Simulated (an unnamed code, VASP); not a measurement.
Two plane-wave programs on P

```xyz
4
Lattice="3.3481 0.0000 0.0000 0.0000 35.5407 0.0000 0.0000 0.0000 4.7229" Properties=species:S:1:pos:R:3 pbc="T T T"
P     1.6741   34.4837    4.2877
P     1.6741    1.0569    0.4352
P     0.0000    1.0569    1.9262
P     0.0000   34.4837    2.7967
```

Alike in both runs: task single point; functional LDA; k mesh 8 × 1 × 6; occupations fermi-dirac, width 0.05 eV; no spin polarisation.

|  | VASP | unnamed code |
| --- | --- | --- |
| version | VASP 6.6.1 | unnamed code |
| potentials or method | VASP PAW LDA potentials, release 64 (P) | unnamed-code PAW |
| plane-wave cutoff (eV) | 520 | 420 |
| valence electrons in the cell | 20 | 20 |

The unnamed code gave:

| Item | Value |
| --- | --- |
| gap on the k mesh at the Fermi level (eV) | 0.88 |
| least direct gap on the mesh (eV) | 0.88 |
| rms of the force components (eV/Å) | 0.233 |

Question: Estimate VASP's values.

Answer: gap on the k mesh at the Fermi level (eV): 0.89; least direct gap on the mesh (eV): 0.89; rms of the force components (eV/Å): 0.252.

LDA's correlation is that of Perdew and Zunger in VASP and of Perdew and Wang (1992) in the unnamed code. Atom by atom the forces differ by 0.022 eV/Å (rms over components).

Time and hardware:

|  | VASP | unnamed code |
| --- | --- | --- |
| wall time | not given | 13 s |
| run on | 1 core | 2 threads |
| processor | Intel Xeon 6975P-C (Granite Rapids) | Arm Neoverse N1 |
| launch command | `mpirun -np 1 vasp_std > vasp.out` | `dft run input.yaml --threads 2 --pin off --max-ram 5632MiB --backend cpu --events-out ev --progress --plain --runs-dir out` |

Each run was timed once on a host shared with other jobs, which can slow it. A time includes anything else that the run computed. The unnamed code was a development build.
